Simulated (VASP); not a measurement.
# AcSe (P4_2/mmc) in VASP: further runs

The runs below take AcSe through single point, relaxation of shape and atoms at fixed volume, with PBEsol.

All numbers are computed with VASP 6.6.1; they aren't measurements. Logs are shortened: lines on timing, memory, paths and dates and some standing lists are left out, and cuts for length are marked.

## (1) The cell of the first run

The structure is tetragonal, space group P4_2/mmc (No. 131). The conventional cell has a = 4.619 Å, b = 4.619 Å, c = 7.865 Å, α = 90.00°, β = 90.00°, γ = 90.00°. Ac (site symmetry mmm) has 4 Se at 3.03 Å within 4.0 Å. Se (site symmetry -4m2) has 4 Ac at 3.03 Å and 2 Se at 3.93 Å within 4.0 Å.

## (2) Single point, PBEsol

INCAR reads:

```
PREC = Accurate
ENCUT = 520
EDIFF = 1E-7
ISMEAR = 0
SIGMA = 0.05
LREAL = False
LASPH = True
NELM = 100
ALGO = Normal
ISIF = 2
LWAVE = False
LCHARG = False
GGA = PS
NBANDS = 25
```

KPOINTS reads:

```
regular mesh
0
Gamma
  8 8 4
```

POSCAR reads:

```
AcSe
1.0
    4.6192858863      0.0000000000      0.0000000000
    0.0000000000      4.6192858863      0.0000000000
    0.0000000000      0.0000000000      7.8647629376
Ac Se
2 2
Direct
    0.0000000000      0.5000000000      0.0000000000
    0.5000000000      0.0000000000      0.5000000000
    0.0000000000      0.0000000000      0.2500000000
    0.0000000000      0.0000000000      0.7500000000
```

Potentials or basis: VASP PAW PBE potentials, release 64 (Ac, Se).

The run is started by

```sh
cat potpaw_PBE.64/Ac/POTCAR potpaw_PBE.64/Se/POTCAR > POTCAR
mpirun -np 1 vasp_std > vasp.out
```

OUTCAR:

```text
PREC = Accurate
   ENCUT = 520
   EDIFF = 1E-7
   ISMEAR = 0
   LREAL = False
   LASPH = True
   NELM = 100
   ISIF = 2
   GGA = PS

 ion  position               nearest neighbor table
   1  0.000  0.500  0.000-   3 3.03   4 3.03   3 3.03   4 3.03
   2  0.500  0.000  0.500-   3 3.03   4 3.03   3 3.03   4 3.03
   3  0.000  0.000  0.250-   1 3.03   2 3.03   1 3.03   2 3.03
   4  0.000  0.000  0.750-   1 3.03   2 3.03   1 3.03   2 3.03

  LATTYP: Found a simple tetragonal cell.
 ALAT       =     4.6192858863
 C/A-ratio  =     1.7025928101

  Lattice vectors:

 A1 = (   4.6192858863,   0.0000000000,   0.0000000000)
 A2 = (   0.0000000000,   4.6192858863,   0.0000000000)
 A3 = (   0.0000000000,   0.0000000000,   7.8647629376)

Analysis of symmetry for initial positions (statically):
=====================================================================
 Subroutine PRICEL returns:
 Original cell was already a primitive cell.

 Routine SETGRP: Setting up the symmetry group for a
 simple tetragonal supercell.

 Subroutine GETGRP returns: Found 16 space group operations
 (whereof  8 operations were pure point group operations)
 out of a pool of 16 trial point group operations.

The static configuration has the point symmetry D_2h.
 The point group associated with its full space group is D_4h.

Analysis of symmetry for dynamics (positions and initial velocities):
=====================================================================
 Subroutine PRICEL returns:
 Original cell was already a primitive cell.

 Routine SETGRP: Setting up the symmetry group for a
 simple tetragonal supercell.

 Subroutine GETGRP returns: Found 16 space group operations
 (whereof  8 operations were pure point group operations)
 out of a pool of 16 trial point group operations.

The dynamic configuration has the point symmetry D_2h.
 The point group associated with its full space group is D_4h.

 Subroutine INISYM returns: Found 16 space group operations
 (whereof  8 operations are pure point group operations),
 and found     1 'primitive' translations

----------------------------------------------------------------------------------------

                                     Primitive cell

  volume of cell :     167.8168

  direct lattice vectors                    reciprocal lattice vectors
     4.619285886  0.000000000  0.000000000     0.216483678  0.000000000  0.000000000
     0.000000000  4.619285886  0.000000000     0.000000000  0.216483678  0.000000000
     0.000000000  0.000000000  7.864762938     0.000000000  0.000000000  0.127149414

  length of vectors
     4.619285886  4.619285886  7.864762938     0.216483678  0.216483678  0.127149414

  position of ions in fractional coordinates (direct lattice)
     0.000000000  0.500000000  0.000000000
     0.500000000  0.000000000  0.500000000
     0.000000000  0.000000000  0.250000000
     0.000000000  0.000000000  0.750000000

  ion indices of the primitive-cell ions
   primitive index   ion index
                 1           1
                 2           2
                 3           3
                 4           4

----------------------------------------------------------------------------------------

 KPOINTS: regular mesh

Automatic generation of k-mesh.
 Grid dimensions read from file:
 generate k-points for:    8    8    4

 Generating k-lattice:

  Cartesian coordinates                     Fractional coordinates (reciprocal lattice)
     0.027060460  0.000000000  0.000000000     0.125000000  0.000000000  0.000000000
     0.000000000  0.027060460  0.000000000     0.000000000  0.125000000  0.000000000
     0.000000000  0.000000000  0.031787354     0.000000000  0.000000000  0.250000000

  Length of vectors
     0.027060460  0.027060460  0.031787354

  Shift w.r.t. Gamma in fractional coordinates (k-lattice)
     0.000000000  0.000000000  0.000000000

 Subroutine IBZKPT returns following result:
 ===========================================

 Found     45 irreducible k-points:

 Following reciprocal coordinates:
            Coordinates               Weight
  0.000000  0.000000  0.000000      1.000000
  0.125000  0.000000  0.000000      4.000000
  0.250000  0.000000  0.000000      4.000000
  0.375000  0.000000  0.000000      4.000000
  0.500000  0.000000  0.000000      2.000000
  0.125000  0.125000  0.000000      4.000000
[... 16 lines left out ...]
  0.375000  0.125000  0.250000     16.000000
  0.500000  0.125000  0.250000      8.000000
 [... further k-points ...]
   k-points           NKPTS =     45   k-points in BZ     NKDIM =     45   number of bands    NBANDS=     25
   number of dos      NEDOS =    301   number of ions     NIONS =      4
   total plane-waves  NPLWV =  77760
   dimension x,y,z NGX =    36 NGY =   36 NGZ =   60
   dimension x,y,z NGXF=    72 NGYF=   72 NGZF=  120
   ions per type =               2   2
   NGX,Y,Z   is equivalent  to a cutoff of  12.96, 12.96, 12.68 a.u.
   NGXF,Y,Z  is equivalent  to a cutoff of  25.91, 25.91, 25.37 a.u.
 SYSTEM =  unknown system
   PREC   = accura    normal or accurate (medium, high low for compatibility)
   ISTART =      0    job   : 0-new  1-cont  2-samecut
   ICHARG =      2    charge: 1-file 2-atom 10-const
   ISPIN  =      1    spin polarized calculation?
   LNONCOLLINEAR =      F non collinear calculations
   LSORBIT =      F    spin-orbit coupling
   LASPH  =      T    aspherical Exc in radial PAW
   ENCUT  =  520.0 eV  38.22 Ry    6.18 a.u.   8.59  8.59 14.62*2*pi/ulx,y,z
   NELM   =    100;   NELMIN=  2; NELMDL= -5     # of ELM steps
   EDIFF  = 0.1E-06   stopping-criterion for ELM
   LREAL  =      F    real-space projection
   EDIFFG = 0.1E-05   stopping-criterion for IOM
   NSW    =      0    number of steps for IOM
   IBRION =     -1    ionic relax: 0-MD 1-quasi-New 2-CG
   NFREE  =      0    steps in history (QN), initial steepest desc. (CG)
   ISIF   =      2    stress and relaxation
   ISYM   =      2    0-nonsym 1-usesym 2-fastsym
   POTIM  = 0.5000    time-step for ionic-motion
   TEBEG  =    0.0;   TEEND  =   0.0 temperature during run
   PSTRESS=    0.0 pullay stress
   NELECT =      34.0000    total number of electrons
   NUPDOWN=      -1.0000    fix difference up-down
   EMIN   =  10.00;   EMAX   =-10.00  energy-range for DOS
[... 5 lines left out ...]
     AMIX     =   0.40;   BMIX     =  1.00
     AMIX_MAG =   1.60;   BMIX_MAG =  1.00
  volume/ion in A,a.u.               =      41.95       283.12
  Fermi-wavevector in a.u.,A,eV,Ry     =   0.961515  1.817000 12.578735  0.924511
  Thomas-Fermi vector in A             =   2.090893
   LORBIT       =      0    0 simple, 1 ext, 2 COOP (PROOUT), +10 PAW based schemes
   GGA     = PS    functional components
   LHFCALC =     F    Hartree Fock is set to
   AEXX    =    0.0000 exact exchange contribution
   IVDW    =     0    specifies the selected vdW correction
   LEPSILON=     F    determine dielectric tensor
   LRPA    =     F    only Hartree local field effects (RPA)
 non-spin polarized calculation
 Gauss-broadening in eV      SIGMA  =   0.05
  energy-cutoff  :      520.00
  volume of cell :      167.82
 maximum number of plane-waves:      4550
 NGX is ok and might be reduce to    36
   NGX = 17   NGY = 17   NGZ = 29

 number of electron      34.0000003 magnetization

 Free energy of the ion-electron system (eV)
  ---------------------------------------------------
  ext. energy  EPLUGINS =         0.00000000
  ---------------------------------------------------
  free energy    TOTEN  =       -22.21518609 eV

  energy without entropy =      -22.21161292  energy(sigma->0) =      -22.21339951

 E-fermi :   4.3192     XC(G=0):  -8.4796

 val. band max:        4.3134217847   @ k =   0.2500   0.2500   0.5000
 cond. band min:       4.3197952355   @ k =   0.2500   0.0000   0.2500
 fundamental gap:      0.0063734508
 Fermi energy:         4.3191807516

 k-point     1 :       0.0000    0.0000    0.0000
  band No.  band energies     occupation
      1     -31.8941      2.00000
      2     -31.8881      2.00000
      3     -12.3229      2.00000
      4     -11.6651      2.00000
      5     -11.6651      2.00000
      6     -11.6548      2.00000
[... 17 lines left out ...]
     24       6.9195      0.00000
     25       7.4191      0.00000

 k-point     2 :       0.1250    0.0000    0.0000
  band No.  band energies     occupation
      1     -31.8932      2.00000
      2     -31.8875      2.00000
      3     -12.2867      2.00000
      4     -11.7792      2.00000
      5     -11.6622      2.00000
      6     -11.6592      2.00000
[... 17 lines left out ...]
     24       7.1887      0.00000
     25       7.3022      0.00000

 k-point     3 :       0.2500    0.0000    0.0000
  band No.  band energies     occupation
      1     -31.8908      2.00000
      2     -31.8863      2.00000
      3     -12.1908      2.00000
      4     -12.0166      2.00000
      5     -11.6753      2.00000
      6     -11.6553      2.00000
[... 17 lines left out ...]
     24       7.0194      0.00000
     25       7.5709      0.00000

 k-point     4 :       0.3750    0.0000    0.0000
  band No.  band energies     occupation
      1     -31.8883      2.00000
      2     -31.8852      2.00000
      3     -12.2164      2.00000
      4     -12.0756      2.00000
      5     -11.7056      2.00000
      6     -11.6483      2.00000
[... 17 lines left out ...]
     24       6.8691      0.00000
     25       7.4131      0.00000

 k-point     5 :       0.5000    0.0000    0.0000
  band No.  band energies     occupation
      1     -31.8872      2.00000
      2     -31.8848      2.00000
      3     -12.2914      2.00000
      4     -12.0164      2.00000
      5     -11.7278      2.00000
      6     -11.6454      2.00000
[... 17 lines left out ...]
     24       6.8269      0.00000
     25       7.5010      0.00000

 k-point     6 :       0.1250    0.1250    0.0000
  band No.  band energies     occupation
      1     -31.8922      2.00000
      2     -31.8870      2.00000
      3     -12.2502      2.00000
      4     -11.8472      2.00000
      5     -11.6995      2.00000
      6     -11.6628      2.00000
[... 17 lines left out ...]
     24       7.0314      0.00000
     25       7.3204      0.00000
[... 393 lines left out ...]
 k-point    21 :       0.1250    0.1250    0.2500
  band No.  band energies     occupation
      1     -31.8914      2.00000
      2     -31.8878      2.00000
      3     -12.1982      2.00000
      4     -11.9092      2.00000
      5     -11.6959      2.00000
      6     -11.6802      2.00000
[... 17 lines left out ...]
     24       7.1500      0.00000
     25       7.4963      0.00000

 k-point    22 :       0.2500    0.1250    0.2500
  band No.  band energies     occupation
      1     -31.8893      2.00000
      2     -31.8864      2.00000
      3     -12.1933      2.00000
      4     -12.0019      2.00000
      5     -11.7158      2.00000
      6     -11.6887      2.00000
[... 17 lines left out ...]
     24       7.0561      0.00000
     25       7.6680      0.00000

 k-point    23 :       0.3750    0.1250    0.2500
  band No.  band energies     occupation
      1     -31.8871      2.00000
      2     -31.8849      2.00000
      3     -12.3244      2.00000
      4     -11.9292      2.00000
      5     -11.7245      2.00000
      6     -11.7056      2.00000
[... 17 lines left out ...]
     24       6.9548      0.00000
     25       7.5472      0.00000

 k-point    24 :       0.5000    0.1250    0.2500
  band No.  band energies     occupation
      1     -31.8863      2.00000
      2     -31.8843      2.00000
      3     -12.3871      2.00000
      4     -11.8707      2.00000
      5     -11.7431      2.00000
      6     -11.7104      2.00000
[... 17 lines left out ...]
     24       6.9742      0.00000
     25       7.4751      0.00000

 [... further k-points ...]
[... 5 lines left out ...]
  --------------------------------------------------------------------------------------
  -------------------------------------------------------------------------------------
  Total       -0.4496449     -0.4496449     -0.4265090      0.0000000      0.0000000      0.0000000
  in kB       -4.2928424     -4.2928424     -4.0719600      0.0000000      0.0000000      0.0000000
  external PRESSURE =      -4.2192149 kB  Pullay stress =       0.0000000 kB

 VOLUME and BASIS-vectors are now :
 -----------------------------------------------------------------------------
  energy-cutoff  :      520.00
  volume of cell :      167.82
      direct lattice vectors                 reciprocal lattice vectors
     4.619285886  0.000000000  0.000000000     0.216483678  0.000000000  0.000000000
     0.000000000  4.619285886  0.000000000     0.000000000  0.216483678  0.000000000
     0.000000000  0.000000000  7.864762938     0.000000000  0.000000000  0.127149414

 POSITION                                       TOTAL-FORCE (eV/Angst)
 -----------------------------------------------------------------------------------
      0.00000      2.30964      0.00000         0.000000      0.000000      0.000000
      2.30964      0.00000      3.93238         0.000000      0.000000      0.000000
      0.00000      0.00000      1.96619        -0.000000     -0.000000     -0.000000
      0.00000      0.00000      5.89857         0.000000      0.000000     -0.000000
 -----------------------------------------------------------------------------------
    total drift:                                0.000000      0.000000      0.000000

  FREE ENERGIE OF THE ION-ELECTRON SYSTEM (eV)
  ---------------------------------------------------
  free  energy   TOTEN  =       -22.2151860917 eV

  energy  without entropy=      -22.2116129250  energy(sigma->0) =      -22.21339951
```

Wall time 2 min (1 thread of Intel Xeon Platinum 8488C (Sapphire Rapids), shared host); peak memory 0.38 GiB.

What came out:

```
Free energy            : -22.2152 eV
Pressure               : -0.4 GPa
Band gap on the k mesh : zero (bands 17 and 18 overlap by 1.38 eV)
```

Caveat: the PAW data sets were made with another functional, which shifts forces and pressure a little; spin-orbit coupling is left out, which moves the levels of the heavy elements.

(Part 1 of 2 ends here.)

The gap in the log of VASP goes by the Fermi energy; the results here count the filled bands.